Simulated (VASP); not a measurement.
Input of a VASP 6.6.1 run:

INCAR

```
  ALGO = Normal
  DIPOL = 0.5 0.5 0.651
  EDIFF = 1E-6
  ENCUT = 400
  GGA = PS
  GGA_COMPAT = F
  IDIPOL = 3
  ISIF = 2
  ISMEAR = 0
  IVDW = 13
  LASPH = T
  LCHARG = F
  LDIPOL = T
  LREAL = F
  LWAVE = F
  NBANDS = 20
  NELM = 120
  NELMDL = -8
  PREC = Accurate
  SIGMA = 0.04
```

File KPOINTS:

```
k-points
0
Gamma
  12 12 1
```

Contents of POSCAR:

```
WS2
1.0
    3.1307377623      0.0000000000      0.0000000000
   -1.5653688811      2.7112984347      0.0000000000
    0.0000000000      0.0000000000     25.1026816510
S W
2 1
Direct
    0.3333333333      0.6666666667      0.5873703582
    0.3333333333      0.6666666667      0.7137401199
    1.0000000000      0.0000000000      0.6512613169
```

Potentials or basis: VASP PAW PBE potentials, release 64 (S, W_sv).

Launch:

```bash
$ cat potpaw_PBE.64/S/POTCAR potpaw_PBE.64/W_sv/POTCAR > POTCAR
$ mpirun -np 1 vasp_std > vasp.out
```

**Question.** What does it give for the dispersion energy per atom?

**Answer.** -0.175 eV.

**Question.** Estimate the largest force.

**Answer.** 0.585 eV/Å.

Forces in eV/Å, atoms in the order of the input:
```
S    0.000  0.000  0.585
S    0.000  0.000 -0.002
W    0.000  0.000 -0.583
```

Caveat: the PAW data sets were made with another functional, which shifts forces and pressure a little.

The PBEsol+D4 single point behind this (3 atoms in its input) took 67 s of wall time on one MPI rank of Intel Xeon 6975P-C (Granite Rapids). The host was shared, so the time is rough.
